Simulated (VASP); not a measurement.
Here is a VASP 6.6.1 calculation.

The input INCAR:

```
SYSTEM = TiW16Se36
  PREC = Accurate
  ENCUT = 400
  EDIFF = 1E-6
  ISMEAR = -1
  SIGMA = 0.01
  LREAL = Auto
  LASPH = .True.
  NELM = 120
  ALGO = Normal
  ISIF = 2
  LWAVE = .False.
  LCHARG = .False.
  GGA = PE
  NELECT = 456.0
  NBANDS = 258
  GGA_COMPAT = .False.
```

Contents of KPOINTS:

```
Automatic mesh
0
Gamma
  1 1 1
  0.25 0.25 0.25
```

The input POSCAR:

```
TiW16Se36
1.0
    9.7497821400      0.0000000800      0.0000000000
   -4.8748911500      8.4435589800      0.0000000000
    0.0000000000      0.0000000000     12.8261208300
W Ti Se
16 1 36
Direct
    0.2219630779      0.1119925833      0.7498503349
    0.2213996288      0.4450604290      0.7497938096
    0.1205915463      0.5616885014      0.2514133496
    0.2214325938      0.7782092833      0.7497514742
    0.1096743861      0.8857449813      0.2503484134
    0.5537923116      0.1111133300      0.7498334163
    0.4565301131      0.2161562403      0.2474852718
    0.5551182564      0.4445933243      0.7500836089
    0.5555701340      0.7790854509      0.7495942169
    0.4505914275      0.8988742759      0.2526751496
    0.8885712948      0.1111595159      0.7496339796
    0.7686757292      0.2130316070      0.2504611521
    0.8887261036      0.4463845089      0.7499421008
    0.7787375539      0.5542643746      0.2474991497
    0.8884140309      0.7784982546      0.7496387355
    0.7722297390      0.8873210877      0.2524417977
    0.1118836766      0.2292195738      0.2507451039
    0.1108904231      0.2230337936      0.8834581515
    0.2261604332      0.1157328307      0.3783844753
    0.1115885509      0.2228999638      0.6162092268
    0.2250102024      0.1147199877      0.1217642513
    0.1113538491      0.5556435387      0.8837171543
    0.2205695043      0.4451897584      0.3881475207
    0.1110591780      0.5554039478      0.6161579253
    0.2248633048      0.4434850270      0.1172186057
    0.1108489628      0.8889708722      0.8831388032
    0.2238287479      0.7807203097      0.3840043350
    0.1111416683      0.8898471615      0.6162468844
    0.2257333570      0.7799165017      0.1180592340
    0.4446198826      0.2229274372      0.8839441130
    0.5569871593      0.1138832520      0.3909421302
    0.4445185235      0.2229171335      0.6158147974
    0.5581401558      0.1064097447      0.1095580666
    0.4446177280      0.5560909772      0.8829631461
    0.5425154033      0.4494032630      0.3641090757
    0.4444957791      0.5557886166      0.6166183139
    0.5581671363      0.4373830945      0.1131197826
    0.4441334287      0.8886155687      0.8833187485
    0.5531300571      0.7793982338      0.3845663911
    0.4446160635      0.8889586704      0.6160131426
    0.5450545468      0.7609290077      0.1311520469
    0.7776862943      0.2224810583      0.8827478043
    0.8913708193      0.1135117231      0.3835130719
    0.7778340667      0.2227846033      0.6170132891
    0.8900006403      0.1104556658      0.1190073772
    0.7769851973      0.5555281782      0.8838270862
    0.8900425278      0.4427815259      0.3785328444
    0.7768399188      0.5554080867      0.6160993729
    0.8947118940      0.4421618819      0.1211784935
    0.7773021437      0.8890150416      0.8834445075
    0.8848737029      0.7742640212      0.3825760778
    0.7774079443      0.8889599700      0.6157008892
    0.8865002036      0.7775131250      0.1178016347
```

Potentials or basis: VASP PAW PBE potentials, release 64 (W_sv, Ti_sv, Se).

Run with:

```console
$ cat potpaw_PBE.64/W_sv/POTCAR potpaw_PBE.64/Ti_sv/POTCAR potpaw_PBE.64/Se/POTCAR > POTCAR
$ mpirun -np 1 vasp_std > vasp.out
```

(1) Estimate the largest force.

Answers

(1) 0.250 eV/Å.

Caveat: the cell carries a net charge on a neutralising background, which shifts energy and pressure.

Cost: the PBE single point behind this (53 atoms in its input) needed 41 min on one MPI rank of Intel Xeon Platinum 8375C (Ice Lake). The host was shared with other jobs.
